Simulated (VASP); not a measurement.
# BaRe (Pm-3m) in VASP: single point with r2SCAN

Aim: the single point of BaRe with r2SCAN.

Everything below comes from runs of VASP 6.6.1. Logs are shortened: lines on timing, memory, paths and dates and some standing lists are left out, and cuts for length are marked.

**1. The cell of the first run**

It takes space group Pm-3m (No. 221, cubic). Conventional cell: a = 3.729 Å, b = 3.729 Å, c = 3.729 Å, α = 90.00°, β = 90.00°, γ = 90.00°. Within 4.2 Å of Ba (site symmetry m-3m) lie 8 Re at 3.23 Å and 6 Ba at 3.73 Å. Re (site symmetry m-3m) has 8 Ba at 3.23 Å and 6 Re at 3.73 Å within 4.2 Å.

**2. Single point, r2SCAN (25.93 Å³/atom)**

The input, POSCAR:

```
BaRe
1.0
    3.7291089672      0.0000000000      0.0000000000
    0.0000000000      3.7291089672      0.0000000000
    0.0000000000      0.0000000000      3.7291089672
Ba Re
1 1
Direct
    0.0000000000      0.0000000000      0.0000000000
    0.5000000000      0.5000000000      0.5000000000
```

The input, INCAR.step1:

```
SYSTEM = BaRe
PREC     = Accurate       ! precision mode
ENCUT    = 610            ! plane-wave cutoff, eV
ISMEAR   = 0              ! smearing method
SIGMA    = 0.05           ! smearing width, eV
LREAL    = .False.        ! projectors in reciprocal space
LASPH    = .True.         ! aspherical terms in the spheres
NELM     = 120            ! most SCF steps
NBANDS   = 20             ! bands
GGA      = PE             ! functional
ALGO     = Normal         ! electronic algorithm
EDIFF    = 1E-5           ! SCF threshold, eV
LWAVE    = .True.         ! write WAVECAR
LCHARG   = .False.        ! write CHGCAR
GGA_COMPAT= .False.
```

The input, INCAR.step2:

```
SYSTEM = BaRe
PREC     = Accurate       ! precision mode
ENCUT    = 610            ! plane-wave cutoff, eV
EDIFF    = 1E-6           ! SCF threshold, eV
ISMEAR   = 0              ! smearing method
SIGMA    = 0.05           ! smearing width, eV
LREAL    = .False.        ! projectors in reciprocal space
LASPH    = .True.         ! aspherical terms in the spheres
NELM     = 120            ! most SCF steps
ALGO     = Normal         ! electronic algorithm
ISIF     = 2              ! what is computed and relaxed
LWAVE    = .False.        ! write WAVECAR
LCHARG   = .True.         ! write CHGCAR
METAGGA  = R2SCAN         ! meta-GGA
LMIXTAU  = .True.       
LELF     = .True.         ! ELF
LVHAR    = .True.       
NBANDS   = 20             ! bands
ISTART   = 1            
GGA_COMPAT= .False.
```

The input, KPOINTS:

```
regular mesh
0
Gamma
  10 10 10
  0 0 0
```

Potentials or basis: VASP PAW PBE potentials, release 64 (Ba_sv, Re_sv_GW).

Launch:

```
cat potpaw_PBE.64/Ba_sv/POTCAR potpaw_PBE.64/Re_sv_GW/POTCAR > POTCAR
cp INCAR.step1 INCAR
mpirun -np 1 vasp_std > vasp.out
cp INCAR.step2 INCAR
mpirun -np 1 vasp_std > vasp.out
```

OUTCAR:

```text
SYSTEM = BaRe
   PREC = Accurate
   ENCUT = 610
   EDIFF = 1E-6
   ISMEAR = 0
   LREAL = .False.
   LASPH = .True.
   NELM = 120
   ISIF = 2
   METAGGA = R2SCAN
   ISTART = 1

 ion  position               nearest neighbor table
   1  0.000  0.000  0.000-   2 3.23   2 3.23   2 3.23   2 3.23   2 3.23   2 3.23   2 3.23   2 3.23

   2  0.500  0.500  0.500-   1 3.23   1 3.23   1 3.23   1 3.23   1 3.23   1 3.23   1 3.23   1 3.23

  LATTYP: Found a simple cubic cell.
 ALAT       =     3.7291089672

  Lattice vectors:

 A1 = (   3.7291089672,   0.0000000000,   0.0000000000)
 A2 = (   0.0000000000,   3.7291089672,   0.0000000000)
 A3 = (   0.0000000000,   0.0000000000,   3.7291089672)

Analysis of symmetry for initial positions (statically):
=====================================================================
 Subroutine PRICEL returns:
 Original cell was already a primitive cell.

 Routine SETGRP: Setting up the symmetry group for a
 simple cubic supercell.

 Subroutine GETGRP returns: Found 48 space group operations
 (whereof 48 operations were pure point group operations)
 out of a pool of 48 trial point group operations.

The static configuration has the point symmetry O_h .

Analysis of symmetry for dynamics (positions and initial velocities):
=====================================================================
 Subroutine PRICEL returns:
 Original cell was already a primitive cell.

 Routine SETGRP: Setting up the symmetry group for a
 simple cubic supercell.

 Subroutine GETGRP returns: Found 48 space group operations
 (whereof 48 operations were pure point group operations)
 out of a pool of 48 trial point group operations.

The dynamic configuration has the point symmetry O_h .

 Subroutine INISYM returns: Found 48 space group operations
 (whereof 48 operations are pure point group operations),
 and found     1 'primitive' translations

----------------------------------------------------------------------------------------

                                     Primitive cell

  volume of cell :      51.8579

  direct lattice vectors                    reciprocal lattice vectors
     3.729108967  0.000000000  0.000000000     0.268160574  0.000000000  0.000000000
     0.000000000  3.729108967  0.000000000     0.000000000  0.268160574  0.000000000
     0.000000000  0.000000000  3.729108967     0.000000000  0.000000000  0.268160574

  length of vectors
     3.729108967  3.729108967  3.729108967     0.268160574  0.268160574  0.268160574
[... 78 lines left out ...]
   LASPH  =      T    aspherical Exc in radial PAW
   ENCUT  =  610.0 eV  44.83 Ry    6.70 a.u.   7.51  7.51  7.51*2*pi/ulx,y,z
   NELM   =    120;   NELMIN=  2; NELMDL=  0     # of ELM steps
   EDIFF  = 0.1E-05   stopping-criterion for ELM
   LREAL  =      F    real-space projection
   EDIFFG = 0.1E-04   stopping-criterion for IOM
   NSW    =      0    number of steps for IOM
   IBRION =     -1    ionic relax: 0-MD 1-quasi-New 2-CG
   NFREE  =      0    steps in history (QN), initial steepest desc. (CG)
   ISIF   =      2    stress and relaxation
   ISYM   =      2    0-nonsym 1-usesym 2-fastsym
   POTIM  = 0.5000    time-step for ionic-motion
   TEBEG  =    0.0;   TEEND  =   0.0 temperature during run
   PSTRESS=    0.0 pullay stress
   NELECT =      25.0000    total number of electrons
   NUPDOWN=      -1.0000    fix difference up-down
   EMIN   =  10.00;   EMAX   =-10.00  energy-range for DOS
   EFERMI =   0.00;   METHOD = LEGACY
   ISMEAR =     0;   SIGMA  =   0.05  broadening in eV -4-tet -1-fermi 0-gaus
   EFERMI_NEDOS =   21; number of points for ismear=-14 and -15
   IALGO  =     38    algorithm
   IMIX   =      4    mixing-type and parameters
     AMIX     =   0.40;   BMIX     =  1.00
     AMIX_MAG =   1.60;   BMIX_MAG =  1.00
  volume/ion in A,a.u.               =      25.93       174.98
  Fermi-wavevector in a.u.,A,eV,Ry     =   1.283659  2.425764 22.419423  1.647781
  Thomas-Fermi vector in A             =   2.415899
   LORBIT       =      0    0 simple, 1 ext, 2 COOP (PROOUT), +10 PAW based schemes
   METAGGA = R2SCAN    functional components
   LHFCALC =     F    Hartree Fock is set to
   AEXX    =    0.0000 exact exchange contribution
   IVDW    =     0    specifies the selected vdW correction
   LEPSILON=     F    determine dielectric tensor
   LRPA    =     F    only Hartree local field effects (RPA)
 non-spin polarized calculation
 Gauss-broadening in eV      SIGMA  =   0.05
  energy-cutoff  :      610.00
  volume of cell :       51.86
 maximum number of plane-waves:      1800
   NGX = 15   NGY = 15   NGZ = 15

 number of electron      25.0000005 magnetization

 Free energy of the ion-electron system (eV)
  ---------------------------------------------------
  ext. energy  EPLUGINS =         0.00000000
  ---------------------------------------------------
  free energy    TOTEN  =       -76.00727776 eV

  energy without entropy =      -75.99744964  energy(sigma->0) =      -76.00236370

 E-fermi :   5.3010     XC(G=0): -11.6374

 val. band max:        5.2999964408   @ k =   0.1000   0.0000   0.0000
 cond. band min:       5.3024764933   @ k =   0.5000   0.2000   0.2000
 fundamental gap:      0.0024800524
 Fermi energy:         5.3009823362

 k-point     1 :       0.0000    0.0000    0.0000
  band No.  band energies     occupation
      1     -75.8309      2.00000
      2     -37.0068      2.00000
      3     -37.0068      2.00000
      4     -37.0068      2.00000
      5     -22.2944      2.00000
      6      -6.6804      2.00000
[... 541 lines left out ...]
     19      12.6881      0.00000
     20      14.3020      0.00000

 [... further k-points ...]

------------------------ aborting loop because EDIFF is reached ----------------------------------------

  FORCE on cell =-STRESS in cart. coord.  units (eV):
  Direction    XX          YY          ZZ          XY          YZ          ZX
  --------------------------------------------------------------------------------------
  -------------------------------------------------------------------------------------
  Total        0.2132624      0.2132624      0.2132624     -0.0000000     -0.0000000      0.0000000
  in kB        6.5888518      6.5888518      6.5888518     -0.0000000     -0.0000000      0.0000000
  external PRESSURE =       6.5888518 kB  Pullay stress =       0.0000000 kB

 VOLUME and BASIS-vectors are now :
 -----------------------------------------------------------------------------
  energy-cutoff  :      610.00
  volume of cell :       51.86
      direct lattice vectors                 reciprocal lattice vectors
     3.729108967  0.000000000  0.000000000     0.268160574  0.000000000  0.000000000
     0.000000000  3.729108967  0.000000000     0.000000000  0.268160574  0.000000000
     0.000000000  0.000000000  3.729108967     0.000000000  0.000000000  0.268160574

 POSITION                                       TOTAL-FORCE (eV/Angst)
 -----------------------------------------------------------------------------------
      0.00000      0.00000      0.00000         0.000000      0.000000      0.000000
      1.86455      1.86455      1.86455         0.000000      0.000000      0.000000
 -----------------------------------------------------------------------------------
    total drift:                                0.000000      0.000000      0.000000

  FREE ENERGIE OF THE ION-ELECTRON SYSTEM (eV)
  ---------------------------------------------------
  free  energy   TOTEN  =       -76.0072777574 eV

  energy  without entropy=      -75.9974496381  energy(sigma->0) =      -76.00236370
```

OUTCAR.step1:

```text
SYSTEM = BaRe
   PREC = Accurate
   ENCUT = 610
   ISMEAR = 0
   LREAL = .False.
   LASPH = .True.
[... 774 lines left out ...]
      0.00000      0.00000      0.00000         0.000000      0.000000      0.000000
      1.86455      1.86455      1.86455         0.000000      0.000000      0.000000
 -----------------------------------------------------------------------------------
    total drift:                                0.000000      0.000000      0.000000

  FREE ENERGIE OF THE ION-ELECTRON SYSTEM (eV)
  ---------------------------------------------------
  free  energy   TOTEN  =       -11.7403888796 eV

  energy  without entropy=      -11.7297648442  energy(sigma->0) =      -11.73507686
```

Wall time 4.7 min (1 thread of Intel Xeon Platinum 8259CL at 2.50GHz (Skylake/Cascade Lake), shared host); peak memory 0.23 GiB.

Results:

- Free energy: -76.0073 eV
- Pressure: 0.7 GPa
- Band gap on the k mesh: zero (an odd number of electrons rules out a gap without spin polarisation)

Caveat: the PAW data sets were made with another functional, which shifts forces and pressure a little; spin-orbit coupling is left out, which moves the levels of the heavy elements.
